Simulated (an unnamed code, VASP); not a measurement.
**Zr2CO2 in VASP and in the unnamed code**

Contents of INCAR:

```
SYSTEM = Zr2CO2
  PREC = Accurate
  ENCUT = 520
  EDIFF = 1E-6
  ISMEAR = 0
  SIGMA = 0.02
  LREAL = .False.
  LASPH = .True.
  NELM = 100
  ALGO = Normal
  ISIF = 2
  LWAVE = .False.
  LCHARG = .False.
  LDIPOL = .True.
  IDIPOL = 3
  DIPOL = 0.5 0.5 0.500
  GGA = PE
  IVDW = 12
  IBRION = 2
  NSW = 60
  EDIFFG = -0.01
  LUSENCCL = .False.
```

Contents of KPOINTS:

```
Automatic mesh
0
Gamma
  12 12 1
  0 0 0
```

The input POSCAR:

```
Zr2CO2
1.0
    3.2592604032      0.0000000000      0.0000000000
   -1.6296302016      2.7672571635      0.0000000000
    0.0000000000      0.0000000000     34.0000000000
Zr C O
2 1 2
Direct
    0.3333333333      0.6666666667      0.5434577247
    0.6666666667      0.3333333333      0.4565422753
    0.0000000000      0.0000000000      0.5000000000
    0.0000000000      0.0000000000      0.5751873716
    0.0000000000      0.0000000000      0.4248126284
```

Input for the unnamed code:

```yaml
crystal:
  lattice:
    - [3.2592604032, 0.0, 0.0]
    - [-1.6296302016, 2.7672571635, 0.0]
    - [0.0, 0.0, 34.0]
  atoms:
    - { symbol: Zr, position: [0.3333333333, 0.6666666667, 0.5434577247] }
    - { symbol: Zr, position: [0.6666666667, 0.3333333333, 0.4565422753] }
    - { symbol: C, position: [0.0, 0.0, 0.5] }
    - { symbol: O, position: [0.0, 0.0, 0.5751873716] }
    - { symbol: O, position: [0.0, 0.0, 0.4248126284] }
  periodic: [true, true, false]
basis:
  ecutwfc: 420
kpoints:
  mp_grid: { grid: [12, 12, 1] }
  band_path:
    path:
      - [0, 0, 0]
      - [0.5, 0, 0]
      - [0.3333333333333, 0.3333333333333, 0]
      - [0, 0, 0]
    npoints: 8
hamiltonian:
  xc: pbe
  dispersion: d3bj
scf:
  occupations: { method: gaussian, width: 0.02 }
output:
  forces: true
  stress: true
  eigenvalues: true
  write_density: true
  write_potential: true
  elf: true
  volumetric_format: npy
relax:
  adjacent_minimum: "off"
  f_tol: 0.01
  max_steps: 40
```

Change from the starting cell: strain along x +0.020, atoms relaxed.

Alike in both runs: task relaxation of the atoms; functional PBE; dispersion D3(BJ); k mesh 12 × 12 × 1; occupations gaussian, width 0.02 eV; no spin polarisation.

|  | VASP | unnamed code |
| --- | --- | --- |
| version | VASP 6.6.1 | unnamed code |
| potentials or method | VASP PAW PBE potentials, release 64 (Zr_sv, C, O), cutoff 520 eV | scalar-relativistic, plane waves, PAW |
| valence electrons in the cell | 40 | 40 |

|  | VASP | unnamed code | unnamed code less VASP |
| --- | --- | --- | --- |
| gap on the k mesh at the Fermi level, each at its own relaxed structure (eV) | 0.44 | 0.44 | 0.000 |

The unnamed code's warnings: stress scf threshold loose, xc potential rough in thin density.

Cost of the runs:

- unnamed code: 112 s of wall time on 1 thread (processor not recorded), started by `dft run input.yaml --threads 1 --pin off --max-ram 3072MiB --backend cpu --events-out ev --progress --plain --runs-dir out`.

Each run was timed once on a host shared with other jobs, which can slow it. The unnamed code's time covers its whole relaxation, of 6 steps. The unnamed code was a development build.
